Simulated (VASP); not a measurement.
Set up this calculation in VASP 6.6.1, as the native input.

- Task: single point
- Functional: PBEsol
- Potentials or basis: VASP PAW PBE potentials, release 64 (O, Pt, Rb_sv)
- Cutoff: 600 eV
- k mesh: 4 × 4 × 4
- Occupations: fermi-dirac, width 0.1 eV
- Spin: no spin polarisation
- Dipole correction: no
- Further INCAR settings: ALGO = Normal; EDIFF = 1e-06; NBANDS = 28

The structure of Rb2PtO2 lies in POSCAR:

```
Rb2PtO2
1.0
    5.4396490000      0.0000000000      0.0000000000
   -2.7198250000      4.7108770000      0.0000000000
    0.0000000000      0.0000000000      5.2934450000
O Pt Rb
2 1 2
Direct
    0.0000000000      0.0000000000      0.3794000000
    0.0000000000      0.0000000000      0.6206000000
    0.0000000000      0.0000000000      0.0000000000
    0.3333000000      0.6667000000      0.2758000000
    0.6667000000      0.3333000000      0.7242000000
```

These files were run (other wordings do the same):

INCAR

```
PREC     = Accurate       # precision mode
ENCUT    = 600            # plane-wave cutoff, eV
EDIFF    = 1E-6           # SCF threshold, eV
ISMEAR   = -1             # smearing method
SIGMA    = 0.1            # smearing width, eV
LREAL    = False          # projectors in reciprocal space
LASPH    = True           # aspherical terms in the spheres
NELM     = 120            # most SCF steps
ALGO     = Normal         # electronic algorithm
ISIF     = 2              # what is computed and relaxed
LWAVE    = False          # write WAVECAR
LCHARG   = False          # write CHGCAR
GGA      = PS             # functional
NBANDS   = 28             # bands
GGA_COMPAT= False
```

KPOINTS

```
regular mesh
0
Gamma
  4 4 4
```

Potentials or basis: VASP PAW PBE potentials, release 64 (O, Pt, Rb_sv).

Run with:

```bash
$ cat potpaw_PBE.64/O/POTCAR potpaw_PBE.64/Pt/POTCAR potpaw_PBE.64/Rb_sv/POTCAR > POTCAR
$ mpirun -np 1 vasp_std > vasp.out
```

It gave:

```
Pressure               : 3.2 GPa
Largest force          : 7.345 eV/Å
Band gap on the k mesh : zero (bands 20 and 21 overlap by 1.05 eV)
```

Caveat: the stress differs along the axes, from -2 to 13 GPa; the PAW data sets were made with another functional, which shifts forces and pressure a little; spin-orbit coupling is left out, which moves the levels of the heavy elements.

It took 2.7 min on 1 thread of Intel Xeon 8481C, with other jobs on the host, peak memory 0.36 GiB.
